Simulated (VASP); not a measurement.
# RaB (P-6m2) in VASP: notebook

RaB is run at these levels: PBEsol; tasks: single point.

All numbers are computed with VASP 6.6.1; they aren't measurements. Logs are shortened: lines on timing, memory, paths and dates and some standing lists are left out, and cuts for length are marked.

### 1 The cell of the first run

Symmetry: P-6m2, No. 187, hexagonal system. Conventional cell: a = 4.426 Å, b = 4.426 Å, c = 3.980 Å, α = 90.00°, β = 90.00°, γ = 120.00°. Ra (site symmetry -6m2) has 6 B at 3.24 Å and 8 Ra at 3.98 to 4.43 Å within 4.5 Å. B (site symmetry -6m2) has 6 Ra at 3.24 Å and 8 B at 3.98 to 4.43 Å within 4.5 Å.

### 2 Single point, PBEsol (33.76 Å³/atom)

File INCAR:

```
SYSTEM = RaB
PREC = Accurate
ENCUT = 500
EDIFF = 1E-6
ISMEAR = 0
SIGMA = 0.05
LREAL = .False.
LASPH = .True.
NELM = 120
ALGO = Normal
ISIF = 2
LWAVE = .False.
LCHARG = .False.
GGA = PS
NBANDS = 14
GGA_COMPAT = .False.
```

File KPOINTS:

```
Automatic mesh
0
Gamma
  6 6 4
  0 0 0
```

File POSCAR:

```
RaB
1.0
    4.4256292241      0.0000000000      0.0000000000
   -2.2128146121      3.8327073358      0.0000000000
    0.0000000000      0.0000000000      3.9802761205
Ra B
1 1
Direct
    0.0000000000      0.0000000000      0.0000000000
    0.6666666667      0.3333333333      0.5000000000
```

Potentials or basis: VASP PAW PBE potentials, release 64 (Ra_sv, B).

Run with:

```console
> cat potpaw_PBE.64/Ra_sv/POTCAR potpaw_PBE.64/B/POTCAR > POTCAR
> mpirun -np 1 vasp_std > vasp.out
```

OUTCAR:

```text
SYSTEM = RaB
   PREC = Accurate
   ENCUT = 500
   EDIFF = 1E-6
   ISMEAR = 0
   LREAL = .False.
   LASPH = .True.
   NELM = 120
   ISIF = 2
   GGA = PS

 ion  position               nearest neighbor table
   1  0.000  0.000  0.000-
   2  0.667  0.333  0.500-

  LATTYP: Found a hexagonal cell.
 ALAT       =     4.4256292241
 C/A-ratio  =     0.8993695402

  Lattice vectors:

 A1 = (   4.4256292241,   0.0000000000,   0.0000000000)
 A2 = (  -2.2128146121,   3.8327073358,   0.0000000000)
 A3 = (   0.0000000000,   0.0000000000,   3.9802761205)

Analysis of symmetry for initial positions (statically):
=====================================================================
 Subroutine PRICEL returns:
 Original cell was already a primitive cell.

 Routine SETGRP: Setting up the symmetry group for a
 hexagonal supercell.

 Subroutine GETGRP returns: Found 12 space group operations
 (whereof 12 operations were pure point group operations)
 out of a pool of 24 trial point group operations.

The static configuration has the point symmetry D_3h.

Analysis of symmetry for dynamics (positions and initial velocities):
=====================================================================
 Subroutine PRICEL returns:
 Original cell was already a primitive cell.

 Routine SETGRP: Setting up the symmetry group for a
 hexagonal supercell.

 Subroutine GETGRP returns: Found 12 space group operations
 (whereof 12 operations were pure point group operations)
 out of a pool of 24 trial point group operations.

The dynamic configuration has the point symmetry D_3h.

 Subroutine INISYM returns: Found 12 space group operations
 (whereof 12 operations are pure point group operations),
 and found     1 'primitive' translations

----------------------------------------------------------------------------------------

                                     Primitive cell

  volume of cell :      67.5140

  direct lattice vectors                    reciprocal lattice vectors
     4.425629224  0.000000000  0.000000000     0.225956570  0.130456087  0.000000000
    -2.212814612  3.832707336  0.000000000     0.000000000  0.260912173  0.000000000
     0.000000000  0.000000000  3.980276121     0.000000000  0.000000000  0.251238851

  length of vectors
     4.425629224  4.425629224  3.980276121     0.260912173  0.260912173  0.251238851

  position of ions in fractional coordinates (direct lattice)
     0.000000000  0.000000000  0.000000000
     0.666666667  0.333333333  0.500000000

  ion indices of the primitive-cell ions
   primitive index   ion index
                 1           1
                 2           2
[... 74 lines left out ...]
   ISIF   =      2    stress and relaxation
   ISYM   =      2    0-nonsym 1-usesym 2-fastsym
   POTIM  = 0.5000    time-step for ionic-motion
   TEBEG  =    0.0;   TEEND  =   0.0 temperature during run
   PSTRESS=    0.0 pullay stress
   NELECT =      13.0000    total number of electrons
   NUPDOWN=      -1.0000    fix difference up-down
   EMIN   =  10.00;   EMAX   =-10.00  energy-range for DOS
[... 5 lines left out ...]
     AMIX     =   0.40;   BMIX     =  1.00
     AMIX_MAG =   1.60;   BMIX_MAG =  1.00
  volume/ion in A,a.u.               =      33.76       227.80
  Fermi-wavevector in a.u.,A,eV,Ry     =   0.945347  1.786447 12.159271  0.893681
  Thomas-Fermi vector in A             =   2.073240
   LORBIT       =      0    0 simple, 1 ext, 2 COOP (PROOUT), +10 PAW based schemes
   GGA     = PS    functional components
   LHFCALC =     F    Hartree Fock is set to
   AEXX    =    0.0000 exact exchange contribution
   IVDW    =     0    specifies the selected vdW correction
   LEPSILON=     F    determine dielectric tensor
   LRPA    =     F    only Hartree local field effects (RPA)
 non-spin polarized calculation
 Gauss-broadening in eV      SIGMA  =   0.05
  energy-cutoff  :      500.00
  volume of cell :       67.51
 maximum number of plane-waves:      1730
   NGX = 17   NGY = 17   NGZ = 15

 number of electron      13.0000002 magnetization

 Free energy of the ion-electron system (eV)
  ---------------------------------------------------
  ext. energy  EPLUGINS =         0.00000000
  ---------------------------------------------------
  free energy    TOTEN  =        -5.85258300 eV

  energy without entropy =       -5.84990084  energy(sigma->0) =       -5.85124192

 E-fermi :   2.7740     XC(G=0):  -8.7210

 val. band max:        2.6562344071   @ k =   0.3333  -0.0000   0.5000
 cond. band min:       2.7808441185   @ k =   0.3333  -0.0000   0.5000
 fundamental gap:      0.1246097113
 Fermi energy:         2.7740065524

 k-point     1 :       0.0000    0.0000    0.0000
  band No.  band energies     occupation
      1     -26.8931      2.00000
      2      -8.3974      2.00000
      3      -8.3974      2.00000
      4      -8.2442      2.00000
      5      -3.4927      2.00000
      6       3.0062      0.00000
      7       3.0062      0.00000
      8       3.9220      0.00000
      9       4.3601      0.00000
     10       5.3840      0.00000
     11       8.0651      0.00000
     12       8.0651      0.00000
     13       9.5887      0.00000
     14       9.5887      0.00000
[... 326 lines left out ...]
      1     -26.8011      2.00000
      2      -9.2182      2.00000
      3      -8.7787      2.00000
      4      -8.7032      2.00000
      5      -2.4818      2.00000
      6       1.2551      2.00000
      7       2.5218      2.00000
      8       4.0133      0.00000
      9       5.9947      0.00000
     10       7.7715      0.00000
     11       8.4569      0.00000
     12       8.6953      0.00000
     13      10.3660      0.00000
     14      10.7375      0.00000

------------------------ aborting loop because EDIFF is reached ----------------------------------------

  FORCE on cell =-STRESS in cart. coord.  units (eV):
  Direction    XX          YY          ZZ          XY          YZ          ZX
  --------------------------------------------------------------------------------------
  -------------------------------------------------------------------------------------
  Total       -1.2755018     -1.2755018     -1.4653637      0.0000000     -0.0000000      0.0000000
  in kB      -30.2689791    -30.2689791    -34.7745975      0.0000000     -0.0000000      0.0000000
  external PRESSURE =     -31.7708519 kB  Pullay stress =       0.0000000 kB

 VOLUME and BASIS-vectors are now :
 -----------------------------------------------------------------------------
  energy-cutoff  :      500.00
  volume of cell :       67.51
      direct lattice vectors                 reciprocal lattice vectors
     4.425629224  0.000000000  0.000000000     0.225956570  0.130456087  0.000000000
    -2.212814612  3.832707336  0.000000000     0.000000000  0.260912173  0.000000000
     0.000000000  0.000000000  3.980276121     0.000000000  0.000000000  0.251238851

 POSITION                                       TOTAL-FORCE (eV/Angst)
 -----------------------------------------------------------------------------------
      0.00000      0.00000      0.00000         0.000000     -0.000000      0.000000
      2.21281      1.27757      1.99014        -0.000000      0.000000      0.000000
 -----------------------------------------------------------------------------------
    total drift:                               -0.000000      0.000000      0.000000

  FREE ENERGIE OF THE ION-ELECTRON SYSTEM (eV)
  ---------------------------------------------------
  free  energy   TOTEN  =        -5.8525829967 eV

  energy  without entropy=       -5.8499008356  energy(sigma->0) =       -5.85124192
```

OSZICAR:

```text
N       E                     dE             d eps       ncg     rms          rms(c)
DAV:   1     0.689485531094E+02    0.68949E+02   -0.44169E+03   588   0.706E+02
DAV:   2    -0.715844971144E+00   -0.69664E+02   -0.66468E+02   750   0.154E+02
DAV:   3    -0.590265717798E+01   -0.51868E+01   -0.51490E+01   834   0.434E+01
DAV:   4    -0.604099697136E+01   -0.13834E+00   -0.13814E+00   862   0.858E+00
DAV:   5    -0.604808506743E+01   -0.70881E-02   -0.70876E-02   944   0.155E+00    0.844E+00
DAV:   6    -0.586632633838E+01    0.18176E+00   -0.21148E-01   750   0.214E+00    0.518E+00
DAV:   7    -0.585407769847E+01    0.12249E-01   -0.13300E-01   824   0.159E+00    0.282E+00
DAV:   8    -0.585369862835E+01    0.37907E-03   -0.24336E-02   746   0.896E-01    0.191E+00
DAV:   9    -0.585254940126E+01    0.11492E-02   -0.30520E-03   678   0.369E-01    0.299E-01
DAV:  10    -0.585258590130E+01   -0.36500E-04   -0.27273E-04   806   0.901E-02    0.133E-01
DAV:  11    -0.585258640807E+01   -0.50677E-06   -0.11201E-04   750   0.546E-02    0.756E-02
DAV:  12    -0.585258286936E+01    0.35387E-05   -0.13640E-05   764   0.228E-02    0.277E-02
DAV:  13    -0.585258299670E+01   -0.12734E-06   -0.20907E-06   732   0.709E-03
   1 F= -.58525830E+01 E0= -.58512419E+01  d E =-.268216E-02
```

stdout:

```text
POSCAR found type information on POSCAR RaB
 POSCAR found :  2 types and       2 ions
 scaLAPACK will be used
 -----------------------------------------------------------------------------
|                                                                             |
|                                                                             |
|     You enforced a specific xc type in the INCAR file but a different       |
|     I HOPE YOU KNOW WHAT YOU ARE DOING!                                     |
|                                                                             |
 -----------------------------------------------------------------------------

 LDA part: xc-table for (Slater+PW92), standard interpolation
 POSCAR, INCAR and KPOINTS ok, starting setup
 FFT: planning ... GRIDC
 FFT: planning ... GRID_SOFT
 FFT: planning ... GRID
 WAVECAR not read
 entering main loop
```

It took 16 s on 1 thread of AMD EPYC 7R13 (Zen 3), shared host; peak memory 0.16 GiB.

What came out:

| Item | Value |
| --- | --- |
| Free energy | -5.8526 eV |
| Pressure | -3.2 GPa |
| Band gap on the k mesh | zero (an odd number of electrons rules out a gap without spin polarisation) |

Stress tensor (GPa, compression positive):
```
-3.03  0.00  0.00
 0.00 -3.03  0.00
 0.00  0.00 -3.48
```

Caveat: the k points lie up to 0.39 Å⁻¹ apart, too coarse for converged energies and pressures of a metal; the PAW data sets were made with another functional, which shifts forces and pressure a little; spin-orbit coupling is left out, which moves the levels of the heavy elements; an odd number of electrons without spin polarisation forces a metal; a magnetic or distorted state may lie lower.

### 3 Single point, PBEsol

This run uses another cell than the first one, of 34.66 Å³/atom.

File INCAR:

```
PREC = Accurate
ENCUT = 500
EDIFF = 1E-6
ISMEAR = 0
SIGMA = 0.05
LREAL = False
LASPH = True
NELM = 120
ALGO = Normal
ISIF = 2
LWAVE = False
LCHARG = False
GGA = PS
NBANDS = 14
GGA_COMPAT = False
```

File KPOINTS:

```
regular mesh
0
Gamma
  6 6 4
```

File POSCAR:

```
RaB
1.0
    4.4879160404      0.0000000000      0.0000000000
   -2.2439580202      3.8866493010      0.0000000000
    0.0000000000      0.0000000000      3.9735524774
Ra B
1 1
Direct
    0.0000000000      0.0000000000      0.0000000000
    0.6666666667      0.3333333333      0.5000000000
```

Potentials or basis: VASP PAW PBE potentials, release 64 (Ra_sv, B).

Run with:

```console
> cat potpaw_PBE.64/Ra_sv/POTCAR potpaw_PBE.64/B/POTCAR > POTCAR
> mpirun -np 1 vasp_std > vasp.out
```

Run time: 21 s. Hardware: 1 thread of AMD EPYC 7R13 (Zen 3), shared host; peak memory 0.17 GiB.

It converged, with:

* Free energy: -5.8152 eV
* Pressure: -3.6 GPa
* Band gap on the k mesh: zero (an odd number of electrons rules out a gap without spin polarisation)

Stress tensor (GPa, compression positive):
```
-3.66  0.00  0.00
 0.00 -3.66  0.00
 0.00  0.00 -3.34
```

Levels at points of the mesh, in eV from the Fermi level:
```tsv
k point	band 3	band 4	band 5	band 6	band 7	band 8	band 9	band 10
(0.00, 0.00, 0.00)	-11.24	-11.04	-6.22	0.20	0.20	1.19	1.61	2.49
(0.50, 0.00, 0.00)	-11.40	-10.95	-4.93	-1.42	0.78	0.94	1.35	4.97
(0.00, 0.00, 0.50)	-11.10	-11.10	-4.38	-2.04	0.50	0.50	3.52	3.52
(0.50, 0.00, 0.50)	-11.70	-11.23	-5.19	-0.76	-0.28	-0.18	3.02	4.88
```

Caveat: the k points lie up to 0.40 Å⁻¹ apart, too coarse for converged energies and pressures of a metal; the PAW data sets were made with another functional, which shifts forces and pressure a little; spin-orbit coupling is left out, which moves the levels of the heavy elements; an odd number of electrons without spin polarisation forces a metal; a magnetic or distorted state may lie lower.

### 4 Single point, PBEsol (35.53 Å³/atom)

This run uses another cell than the first one, of 35.53 Å³/atom.

File INCAR:

```
SYSTEM = RaB
  ALGO = Normal
  EDIFF = 1E-6
  ENCUT = 500
  GGA = PS
  GGA_COMPAT = .FALSE.
  ISIF = 2
  ISMEAR = 0
  LASPH = .TRUE.
  LCHARG = .TRUE.
  LELF = .TRUE.
  LREAL = .FALSE.
  LVHAR = .TRUE.
  LWAVE = .FALSE.
  NBANDS = 14
  NELM = 120
  PREC = Accurate
  SIGMA = 0.05
```

File KPOINTS:

```
k-points
0
G
  6 6 4
  0 0 0
```

File POSCAR:

```
RaB
1.0
    4.5019481742      0.0000000000      0.0000000000
   -2.2509740871      3.8988014854      0.0000000000
    0.0000000000      0.0000000000      4.0489150595
Ra B
1 1
Direct
    0.0000000000      0.0000000000      0.0000000000
    0.6666666667      0.3333333333      0.5000000000
```

Run with:

```console
> cat potpaw_PBE.64/Ra_sv/POTCAR potpaw_PBE.64/B/POTCAR > POTCAR
> mpirun -np 1 vasp_std > vasp.out
```

It took 21 s on 1 thread of AMD EPYC 7R13 (Zen 3), shared host; peak memory 0.17 GiB.

The run converged. Its results:

```yaml
Free_energy: -5.7747 eV
Pressure: -3.8 GPa
Band_gap_on_the_k_mesh: zero (an odd number of electrons rules out a gap without spin polarisation)
```

Stress tensor (GPa, compression positive):
```
-3.73  0.00  0.00
 0.00 -3.73  0.00
 0.00  0.00 -4.04
```

Levels at points of the mesh, in eV from the Fermi level:
```tsv
k point	band 4	band 5	band 6	band 7	band 8	band 9
(0.00, 0.00, 0.00)	-11.11	-6.15	0.28	0.28	1.20	1.53
(0.50, 0.00, 0.00)	-11.02	-4.92	-1.40	0.71	0.95	1.38
(0.00, 0.00, 0.50)	-11.14	-4.42	-2.00	0.57	0.57	3.48
(0.50, 0.00, 0.50)	-11.27	-5.15	-0.73	-0.20	-0.18	2.93
```

Caveat: the k points lie up to 0.39 Å⁻¹ apart, too coarse for converged energies and pressures of a metal; the PAW data sets were made with another functional, which shifts forces and pressure a little; spin-orbit coupling is left out, which moves the levels of the heavy elements; an odd number of electrons without spin polarisation forces a metal; a magnetic or distorted state may lie lower.

(Part 1 of 2 ends here.)

The gap in the log of VASP goes by the Fermi energy; the results here count the filled bands.